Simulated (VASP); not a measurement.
## NaI: single point with r2SCAN

NaI:

```
Na I
1.0
     0.00000    3.22972    3.22972
     3.22972    0.00000    3.22972
     3.22972    3.22972    0.00000
Na I
1 1
Direct
  0.00000 0.00000 0.00000
  0.50000 0.50000 0.50000
```

```json
{"Program": "VASP 6.6.1", "Task": "single point", "Functional": "r2SCAN", "Potentials or basis": "VASP PAW PBE potentials, release 64 (Na_pv, I)", "Cutoff": "520 eV", "k mesh": "8 × 8 × 8", "Occupations": "gaussian, width 0.01 eV", "Spin": "no spin polarisation", "Dipole correction": "no", "Further INCAR settings": "ALGO = Normal; EDIFF = 1e-06; NBANDS = 14"}
```

```
Pressure               : -0.1 GPa
Band gap on the k mesh : 4.46 eV
```

Levels at points of the mesh, in eV from the valence-band top:
| k point | band 5 | band 6 | band 7 | band 8 | band 9 | band 10 |
| --- | --- | --- | --- | --- | --- | --- |
| (0.00, 0.00, 0.00) | 0.00 | 0.00 | 0.00 | 4.46 | 8.47 | 8.47 |
| (0.50, 0.00, 0.00) | -2.21 | -0.30 | -0.30 | 5.70 | 8.08 | 8.08 |
| (0.50, 0.50, 0.00) | -1.95 | -0.77 | -0.77 | 5.23 | 6.01 | 10.77 |

Wall time 2.8 min on 1 thread of Intel Xeon 8259CL, on a shared host, peak memory 0.22 GiB.

Caveat: the PAW data sets were made with another functional, which shifts forces and pressure a little; spin-orbit coupling is left out, which moves the levels of the heavy elements.
